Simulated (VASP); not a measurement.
# B17SeN17 (a cell with a defect) in VASP: notebook

B17SeN17 (a cell with a defect) is run at these levels: PBE; tasks: single point.

Everything below comes from runs of VASP 6.6.1. Logs are shortened: lines on timing, memory, paths and dates and some standing lists are left out, and cuts for length are marked.

### Step 1. The cell of the first run

The cell holds a defect, 35 atoms: a = 7.465 Å, b = 7.465 Å, c = 6.495 Å, α = 90.00°, β = 90.00°, γ = 120.00°.

### Step 2. Single point, PBE, collinear spin

File INCAR:

```
SYSTEM = B17SeN17
PREC = Accurate
ENCUT = 520
EDIFF = 1E-6
ISMEAR = 0
SIGMA = 0.01
LREAL = Auto
LASPH = .TRUE.
NELM = 150
ALGO = Normal
ISIF = 2
LWAVE = .FALSE.
LCHARG = .TRUE.
ISPIN = 2
MAGMOM = 0 0 0 0 0 0 0 0.02 0 0 0.01 0 0 0 0 0 0 0.01 0 0.01 0 0 0 0.01 0.23 0 0.03 0 0.01 0 0.02 0 0.01 0 0.14
LORBIT = 11
NUPDOWN = 1.0
GGA = PE
LELF = .TRUE.
LVHAR = .TRUE.
NELECT = 143.0
NBANDS = 98
```

File KPOINTS:

```
Automatic mesh
0
Gamma
  1 1 1
  0.25 0.25 0.25
```

File POSCAR:

```
B17SeN17
1.0
    7.4650312800      0.0000000000      0.0000000000
   -3.7325156400      6.4649067300      0.0000000000
    0.0000000000      0.0000000000      6.4954828800
B N Se
17 17 1
Direct
    0.0866147088      0.2073040864      0.2521284313
    0.2248389584      0.1178277540      0.7149721733
    0.0852235038      0.5390604909      0.2484734244
    0.2365559904      0.4554231665      0.7438296057
    0.0850102279      0.8737758910      0.2414117575
    0.2453514511      0.7918804123      0.7511430822
    0.4214398305      0.2104383966      0.2137196105
    0.5928901881      0.1213632643      0.7662843847
    0.4218583491      0.5392261292      0.2233449574
    0.4204269563      0.8738137154      0.2355384474
    0.5739284971      0.7781954495      0.7679451484
    0.7547070670      0.2093091502      0.2445141089
    0.9058487392      0.1149540991      0.7899410952
    0.7617723460      0.5458873911      0.1488823966
    0.9175057086      0.4626670528      0.8248604837
    0.7546023695      0.8732258548      0.2488820499
    0.9139290379      0.7846161857      0.8155189458
    0.1218779903      0.2296325222      0.7506076037
    0.1977259875      0.0972428592      0.2359531791
    0.1289009376      0.5688229469      0.7538347011
    0.1987396779      0.4298601154      0.2506148712
    0.1309526999      0.9006602114      0.7482861422
    0.1977007855      0.7631840083      0.2402531584
    0.5311132811      0.0964508886      0.2232617549
    0.4522304107      0.5631329180      0.7400886823
    0.5292144314      0.4296685242      0.1866433941
    0.4685804420      0.9001282122      0.7601640509
    0.5311588326      0.7629938205      0.2366933838
    0.8054275073      0.2333488405      0.8167807679
    0.8639691176      0.0967905133      0.2681919091
    0.8312860968      0.5816768586      0.9031438567
    0.8644176180      0.4291305768      0.2369519894
    0.7967236419      0.8911649090      0.7945151659
    0.8642783466      0.7644161513      0.2386225688
    0.5108090941      0.3058444704      0.6412660061
```

Potentials or basis: VASP PAW PBE potentials, release 64 (B, N, Se).

Started as:

```console
$ cat potpaw_PBE.64/B/POTCAR potpaw_PBE.64/N/POTCAR potpaw_PBE.64/Se/POTCAR > POTCAR
$ mpirun -np 1 vasp_std > vasp.out
```

OUTCAR:

```text
SYSTEM = B17SeN17
   PREC = Accurate
   ENCUT = 520
   EDIFF = 1E-6
   ISMEAR = 0
   LREAL = Auto
   LASPH = .TRUE.
   NELM = 150
   ISIF = 2
   ISPIN = 2
   LORBIT = 11
   NUPDOWN = 1.0
   GGA = PE
   NELECT = 143.0

 ion  position               nearest neighbor table
   1  0.087  0.207  0.252-  19 1.43  21 1.44  30 1.44
   2  0.225  0.118  0.715-  18 1.41  22 1.42  35 1.94
   3  0.085  0.539  0.248-  32 1.43  21 1.44  23 1.45
   4  0.237  0.455  0.744-  25 1.39  20 1.43  18 1.46
   5  0.085  0.874  0.241-  34 1.43  23 1.44  19 1.45
   6  0.245  0.792  0.751-  20 1.44  22 1.44  27 1.44
   7  0.421  0.210  0.214-  26 1.43  24 1.45  19 1.45
   8  0.593  0.121  0.766-  29 1.41  27 1.43  35 1.94
   9  0.422  0.539  0.223-  26 1.42  28 1.45  21 1.45
  10  0.420  0.874  0.236-  28 1.43  23 1.44  24 1.44
  11  0.574  0.778  0.768-  25 1.41  33 1.45  27 1.47
  12  0.755  0.209  0.245-  32 1.42  30 1.44  24 1.45
  13  0.906  0.115  0.790-  18 1.42  29 1.43  33 1.45
  14  0.762  0.546  0.149-  26 1.52  34 1.53  32 1.53  31 1.66
  15  0.918  0.463  0.825-  31 1.43  20 1.44  29 1.48
  16  0.755  0.873  0.249-  34 1.41  28 1.45  30 1.45
  17  0.914  0.785  0.816-  31 1.44  33 1.45  22 1.47
  18  0.122  0.230  0.751-   2 1.41  13 1.42   4 1.46
  19  0.198  0.097  0.236-   1 1.43   5 1.45   7 1.45
  20  0.129  0.569  0.754-   4 1.43  15 1.44   6 1.44
[... 13 lines left out ...]
  34  0.864  0.764  0.239-  16 1.41   5 1.43  14 1.53
  35  0.511  0.306  0.641-   2 1.94   8 1.94  25 2.27

  LATTYP: Found a hexagonal cell.
 ALAT       =     7.4650312800
 C/A-ratio  =     0.8701213212

  Lattice vectors:

 A1 = (   7.4650312800,   0.0000000000,   0.0000000000)
 A2 = (  -3.7325156400,   6.4649067300,   0.0000000000)
 A3 = (   0.0000000000,   0.0000000000,   6.4954828800)

Analysis of symmetry for initial positions (statically):
=====================================================================
 Subroutine PRICEL returns:
 Original cell was already a primitive cell.

 Routine SETGRP: Setting up the symmetry group for a
 hexagonal supercell.

 Subroutine GETGRP returns: Found  1 space group operations
 (whereof  1 operations were pure point group operations)
 out of a pool of 24 trial point group operations.

The static configuration has the point symmetry C_1 .

Analysis of symmetry for dynamics (positions and initial velocities):
=====================================================================
 Subroutine PRICEL returns:
 Original cell was already a primitive cell.

 Routine SETGRP: Setting up the symmetry group for a
 hexagonal supercell.

 Subroutine GETGRP returns: Found  1 space group operations
 (whereof  1 operations were pure point group operations)
 out of a pool of 24 trial point group operations.

The dynamic configuration has the point symmetry C_1 .

Analysis of structural, dynamic, and magnetic symmetry:
=====================================================================
 Subroutine PRICEL returns:
 Original cell was already a primitive cell.

 Routine SETGRP: Setting up the symmetry group for a
 hexagonal supercell.

 Subroutine GETGRP returns: Found  1 space group operations
 (whereof  1 operations were pure point group operations)
 out of a pool of 24 trial point group operations.

The overall configuration has the point symmetry C_1 .

 Subroutine INISYM returns: Found  1 space group operations
 (whereof  1 operations are pure point group operations),
 and found     1 'primitive' translations

----------------------------------------------------------------------------------------

                                     Primitive cell

  volume of cell :     313.4768

  direct lattice vectors                    reciprocal lattice vectors
     7.465031280  0.000000000  0.000000000     0.133957912  0.077340636  0.000000000
    -3.732515640  6.464906730  0.000000000     0.000000000  0.154681273  0.000000000
     0.000000000  0.000000000  6.495482880     0.000000000  0.000000000  0.153953142

  length of vectors
     7.465031280  7.465031281  6.495482880     0.154681273  0.154681273  0.153953142
[... 111 lines left out ...]
   number of dos      NEDOS =    301   number of ions     NIONS =     35
   total plane-waves  NPLWV = 150528
   dimension x,y,z NGX =    56 NGY =   56 NGZ =   48
   dimension x,y,z NGXF=   112 NGYF=  112 NGZF=   96
   ions per type =              17  17   1
   NGX,Y,Z   is equivalent  to a cutoff of  12.47, 12.47, 12.29 a.u.
   NGXF,Y,Z  is equivalent  to a cutoff of  24.94, 24.94, 24.57 a.u.
 SYSTEM =  B17SeN17
   PREC   = accura    normal or accurate (medium, high low for compatibility)
   ISTART =      0    job   : 0-new  1-cont  2-samecut
   ICHARG =      2    charge: 1-file 2-atom 10-const
   ISPIN  =      2    spin polarized calculation?
   LNONCOLLINEAR =      F non collinear calculations
   LSORBIT =      F    spin-orbit coupling
   LASPH  =      T    aspherical Exc in radial PAW
   ENCUT  =  520.0 eV  38.22 Ry    6.18 a.u.  13.88 13.88 12.08*2*pi/ulx,y,z
   NELM   =    150;   NELMIN=  2; NELMDL= -5     # of ELM steps
   EDIFF  = 0.1E-05   stopping-criterion for ELM
   LREAL  =      T    real-space projection
   EDIFFG = 0.1E-04   stopping-criterion for IOM
   NSW    =      0    number of steps for IOM
   IBRION =     -1    ionic relax: 0-MD 1-quasi-New 2-CG
   NFREE  =      0    steps in history (QN), initial steepest desc. (CG)
   ISIF   =      2    stress and relaxation
   ISYM   =      2    0-nonsym 1-usesym 2-fastsym
   POTIM  = 0.5000    time-step for ionic-motion
   TEBEG  =    0.0;   TEEND  =   0.0 temperature during run
   PSTRESS=    0.0 pullay stress
   NELECT =     143.0000    total number of electrons
   NUPDOWN=       1.0000    fix difference up-down
   EMIN   =  10.00;   EMAX   =-10.00  energy-range for DOS
   EFERMI =   0.00;   METHOD = LEGACY
   ISMEAR =     0;   SIGMA  =   0.01  broadening in eV -4-tet -1-fermi 0-gaus
   EFERMI_NEDOS =   21; number of points for ismear=-14 and -15
   IALGO  =     38    algorithm
   IMIX   =      4    mixing-type and parameters
     AMIX     =   0.40;   BMIX     =  1.00
     AMIX_MAG =   1.60;   BMIX_MAG =  1.00
  volume/ion in A,a.u.               =       8.96        60.44
  Fermi-wavevector in a.u.,A,eV,Ry     =   1.260236  2.381500 21.608687  1.588194
  Thomas-Fermi vector in A             =   2.393755
   LORBIT       =     11    0 simple, 1 ext, 2 COOP (PROOUT), +10 PAW based schemes
   GGA     = PE    functional components
   LHFCALC =     F    Hartree Fock is set to
   AEXX    =    0.0000 exact exchange contribution
   IVDW    =     0    specifies the selected vdW correction
   LEPSILON=     F    determine dielectric tensor
   LRPA    =     F    only Hartree local field effects (RPA)
 spin polarized calculation
 Gauss-broadening in eV      SIGMA  =   0.01
  energy-cutoff  :      520.00
  volume of cell :      313.48
 maximum number of plane-waves:      8452
   NGX = 27   NGY = 27   NGZ = 25

 number of electron     143.0000005 magnetization       1.0000006

 Free energy of the ion-electron system (eV)
  ---------------------------------------------------
  ext. energy  EPLUGINS =         0.00000000
  ---------------------------------------------------
  free energy    TOTEN  =      -290.79835911 eV

  energy without entropy =     -290.79835911  energy(sigma->0) =     -290.79835911

 E-fermi :   3.1939     XC(G=0): -10.3866

 val. band max:        4.2927457684   @ k =   0.5000  -0.2500   0.2500
 cond. band min:       4.7323349651   @ k =  -0.2500   0.5000   0.2500
 fundamental gap:      0.4395891967
 Fermi energy:         4.3405308202

 spin component 1

 k-point     1 :       0.2500    0.2500    0.2500
  band No.  band energies     occupation
      1     -14.8076      1.00000
      2     -14.4069      1.00000
      3     -14.3461      1.00000
      4     -14.0194      1.00000
      5     -13.9448      1.00000
      6     -13.5733      1.00000
[... 505 lines left out ...]
     82       9.2231      0.00000
     83       9.5934      0.00000
 Fermi energy:         3.1939049965

 spin component 2

 k-point     1 :       0.2500    0.2500    0.2500
  band No.  band energies     occupation
      1     -14.7865      1.00000
      2     -14.3967      1.00000
      3     -14.3075      1.00000
      4     -14.0000      1.00000
      5     -13.9281      1.00000
      6     -13.5350      1.00000
[... 505 lines left out ...]
     82       9.2719      0.00000
     83       9.6194      0.00000
 [bands above 83 left out]

------------------------ aborting loop because EDIFF is reached ----------------------------------------

  FORCE on cell =-STRESS in cart. coord.  units (eV):
  Direction    XX          YY          ZZ          XY          YZ          ZX
  --------------------------------------------------------------------------------------
  -------------------------------------------------------------------------------------
  Total       37.3367852     20.5497301     18.8657485     -1.2756836      0.4586414      0.5850795
  in kB      190.8280296    105.0295165     96.4226991     -6.5200094      2.3441126      2.9903368
  external PRESSURE =     130.7600817 kB  Pullay stress =       0.0000000 kB

 VOLUME and BASIS-vectors are now :
 -----------------------------------------------------------------------------
  energy-cutoff  :      520.00
  volume of cell :      313.48
      direct lattice vectors                 reciprocal lattice vectors
     7.465031280  0.000000000  0.000000000     0.133957912  0.077340636  0.000000000
    -3.732515640  6.464906730  0.000000000     0.000000000  0.154681273  0.000000000
     0.000000000  0.000000000  6.495482880     0.000000000  0.000000000  0.153953142

 POSITION                                       TOTAL-FORCE (eV/Angst)
 -----------------------------------------------------------------------------------
     -0.12718      1.34020      1.63770        -0.146713      0.103946      0.024326
      1.23864      0.76175      4.64409         0.012576      0.057817      0.034836
     -1.37586      3.48498      1.61395        -0.174048      0.140847     -0.018838
      0.06602      2.94427      4.83153         0.241072     -0.007915     -0.033239
     -2.62678      5.64888      1.56809        -0.107766      0.111624      0.031562
     -1.12415      5.11943      4.87904         0.134849     -0.051683     -0.034402
[... 27 lines left out ...]
      3.59867      4.94188      1.54997         0.150612     -0.092504     -0.035317
      2.67164      1.97726      4.16533        -0.045722      0.031522     -0.078938
 -----------------------------------------------------------------------------------
    total drift:                                0.000916      0.000175     -0.000502

  FREE ENERGIE OF THE ION-ELECTRON SYSTEM (eV)
  ---------------------------------------------------
  free  energy   TOTEN  =      -290.7983591137 eV

  energy  without entropy=     -290.7983591137  energy(sigma->0) =     -290.79835911

 total charge

# of ion       s       p       d       tot
------------------------------------------
    1        0.758   1.459   0.000   2.217
    2        0.749   1.397   0.000   2.146
    3        0.757   1.453   0.000   2.210
    4        0.766   1.485   0.000   2.251
    5        0.758   1.456   0.000   2.214
    6        0.753   1.431   0.000   2.184
[... 27 lines left out ...]
   34        1.232   2.798   0.000   4.030
   35        1.486   2.408   0.103   3.997
--------------------------------------------------
tot         35.191  74.195   0.103 109.490

 magnetization (x)

# of ion       s       p       d       tot
------------------------------------------
    1       -0.000   0.000   0.000   0.000
    2       -0.001   0.004   0.000   0.003
    3       -0.000  -0.000   0.000  -0.000
    4       -0.002  -0.002   0.000  -0.004
    5       -0.000  -0.000   0.000  -0.000
    6        0.000   0.003   0.000   0.003
[... 27 lines left out ...]
   34        0.000   0.001   0.000   0.001
   35        0.030   0.204   0.016   0.250
--------------------------------------------------
tot          0.089   0.608   0.016   0.712
```

It took 8.6 min on 1 thread of Intel Xeon Platinum 8488C (Sapphire Rapids), shared host; peak memory 0.63 GiB.

What came out:

| Property | Result |
| --- | --- |
| Free energy | -290.7984 eV |
| Largest force | 0.258 eV/Å |
| Net moment | 1.00 μB per cell |
| Site moments | B +0.00, -0.00, +0.04, +0.01 (each value once); N +0.01, +0.00, +0.28, +0.03 (each value once); Se +0.25 μB |
| Valence electrons inside the program's atomic spheres | B 2.22, 2.15, 2.21, 2.25, 2.18, 2.20, 2.12, 2.24, 2.01, 2.16, 2.14 (each value once); N 4.06, 4.04, 4.03, 4.02, 3.92, 4.01, 3.97 (each value once); Se 4.00 |

Forces on the atoms (eV/Å):
```
B   -0.147  0.104  0.024
B    0.013  0.058  0.035
B   -0.174  0.141 -0.019
B    0.241 -0.008 -0.033
B   -0.108  0.112  0.032
B    0.135 -0.052 -0.034
B   -0.172  0.078  0.011
B    0.013 -0.198  0.042
B   -0.160  0.080  0.020
B   -0.156  0.093 -0.021
B    0.026 -0.185  0.047
B   -0.186  0.101 -0.054
B    0.146 -0.085 -0.042
B   -0.113  0.067 -0.018
B    0.172 -0.061 -0.036
B   -0.169  0.116  0.027
B    0.004  0.069 -0.043
N   -0.095 -0.038  0.061
N    0.186 -0.089  0.065
N   -0.231  0.078  0.085
N    0.192 -0.121 -0.063
N   -0.026 -0.034 -0.017
N    0.115 -0.083  0.009
N    0.142 -0.083  0.028
N   -0.061  0.068 -0.037
N    0.123 -0.101 -0.021
N   -0.072  0.170 -0.006
N    0.128 -0.071 -0.021
N   -0.088  0.173  0.031
N    0.187 -0.143 -0.062
N   -0.055 -0.109  0.011
N    0.119 -0.101  0.102
N   -0.034  0.115  0.012
N    0.151 -0.093 -0.035
Se  -0.046  0.032 -0.079
```

Caveat: the k points lie up to 0.49 Å⁻¹ apart; the cell carries a net charge on a neutralising background, which shifts energy and pressure; the cell is charged against a uniform background, so pressure and absolute levels hang on convention; the total moment is fixed, so each spin has its own Fermi level and the state may be an excited one.

[end of part 1 of 2]
